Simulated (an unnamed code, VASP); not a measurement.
## Be: VASP beside the unnamed code

```xyz
2
Lattice="2.2995 0.0000 0.0000 -1.1498 1.9915 0.0000 0.0000 0.0000 3.4669" Properties=species:S:1:pos:R:3 pbc="T T T"
Be    0.0000    1.3276    2.6002
Be    1.1498    0.6638    0.8667
```

Change from the starting cell: z stretched by -3 % at fixed volume.

Alike in both runs: task electric field gradients; functional PBEsol; k mesh 21 × 21 × 11; occupations fermi-dirac, width 0.05 eV; no spin polarisation.

|  | VASP | unnamed code |
| --- | --- | --- |
| version | VASP 6.6.1 | unnamed code |
| potentials or method | VASP PAW PBE potentials, release 64 (Be) | PAW with the unnamed code's default frozen-core files, scalar-relativistic |
| plane-wave cutoff (eV) | 520 | 420 |
| valence electrons in the cell | 4 | 4 |

VASP gave:

* pressure (GPa): -0.5
* traceless stress, the component that is largest in VASP (GPa): 9.30
* size of Vzz on the site where it differs most (V/Å²): 1.3

Question: Which values does the unnamed code return?

Answer: Pressure (GPa): -0.8; traceless stress, the component that is largest in VASP (GPa): 9.23; size of Vzz on the site where it differs most (V/Å²): 1.0.

VASP's potentials were made for PBE, not for PBEsol.
